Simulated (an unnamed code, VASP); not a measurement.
# Two plane-wave programs on Mn3Si

```xyz
4
Lattice="0.0000 2.6962 2.6962 2.6962 0.0000 2.6962 2.6962 2.6962 0.0000" Properties=species:S:1:pos:R:3 pbc="T T T"
Mn    2.6962    2.6962    2.6962
Mn    1.3481    1.3481    1.3481
Mn    4.0442    4.0442    4.0442
Si    0.0000    0.0000    0.0000
```

Alike in both runs: task single point; functional PBEsol; k mesh 14 × 14 × 14; occupations gaussian, width 0.1 eV; collinear spin.

|  | VASP | unnamed code |
| --- | --- | --- |
| version | VASP 6.6.1 | unnamed code |
| potentials or method | VASP PAW PBE potentials, release 64 (Mn_pv, Si), cutoff 520 eV | scalar-relativistic, plane waves, PAW |
| valence electrons in the cell | 43 | 49 |

```tsv
	VASP	unnamed code	unnamed code less VASP
gap on the k mesh at the Fermi level (eV)	none	none	-
pressure (GPa)	26.9	26.6	-0.34
net moment per atom (μB)	0.36	0.36	+0.002
size of the moment on the site where the two differ most (μB)	1.63	1.56	-0.075
```

VASP's potentials were made for PBE, not for PBEsol. Site moments also hang on the region over which each program counts them. A gap of «none» marks a metal or a gap that the smearing closes. VASP's potentials hold 43 valence electrons a cell and the unnamed code's 49, so a difference there can come from the potentials and not from the codes.

Run times:

|  | VASP | unnamed code |
| --- | --- | --- |
| wall time | not given | 72 s |
| run on | 1 core | 1 thread |
| processor | AMD EPYC 7R43 (Zen 3) | AMD EPYC (Zen 3) |
| launch command | `mpirun -np 1 vasp_std > vasp.out` | `dft run input.yaml --threads 1 --pin off --max-ram 2560MiB --backend cpu --events-out ev --progress --plain --runs-dir out` |

Each run was timed once on a host shared with other jobs, which can slow it. A time includes anything else that the run computed. The unnamed code was a development build.
